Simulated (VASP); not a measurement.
Input of a VASP 6.6.1 run:

INCAR

```
PREC = Accurate ; ENCUT = 500
EDIFF = 1E-7 ; ISMEAR = 0
SIGMA = 0.1 ; LREAL = False
LASPH = True ; NELM = 120
ALGO = Normal ; ISIF = 3
LWAVE = False ; LCHARG = False
GGA = PE ; IBRION = 2
NSW = 100 ; EDIFFG = -0.01
GGA_COMPAT = False ; NELMIN = 4
```

The input KPOINTS:

```
Automatic mesh
0
Gamma
  8 8 8
```

Contents of POSCAR:

```
Si4B
1.0
    4.5536264031      0.0000000000      0.0000000000
    0.0000000000      4.5536264031      0.0000000000
    0.0000000000      0.0000000000      4.5536264031
Si B
4 1
Direct
    0.5000000000      0.5000000000      0.5000000000
    0.0000000000      0.5000000000      0.5000000000
    0.5000000000      0.0000000000      0.5000000000
    0.5000000000      0.5000000000      0.0000000000
    0.0000000000      0.0000000000      0.0000000000
```

Potentials or basis: VASP PAW PBE potentials, release 64 (Si, B).

Run with:

```bash
$ cat potpaw_PBE.64/Si/POTCAR potpaw_PBE.64/B/POTCAR > POTCAR
$ mpirun -np 1 vasp_std > vasp.out
```

(1) What does it give for the relaxed volume?

(2) Estimate the band gap on the k mesh.

(3) What does it give for the relaxed cell?

(4) Estimate the space group after relaxing (to 0.1 Å).

## Answers

(1) 18.67 Å³/atom.

(2) zero (an odd number of electrons rules out a gap without spin polarisation).

(3) a = 4.536 Å, b = 4.536 Å, c = 4.536 Å, α = 90.00°, β = 90.00°, γ = 90.00°.

(4) Pm-3m (No. 221).

Caveat: an odd number of electrons without spin polarisation forces a metal; a magnetic or distorted state may lie lower.

Cost: the PBE cell relaxation behind this (5 atoms in its input) needed 41 s on one MPI rank of Intel Xeon 8481C. The host was shared with other jobs.
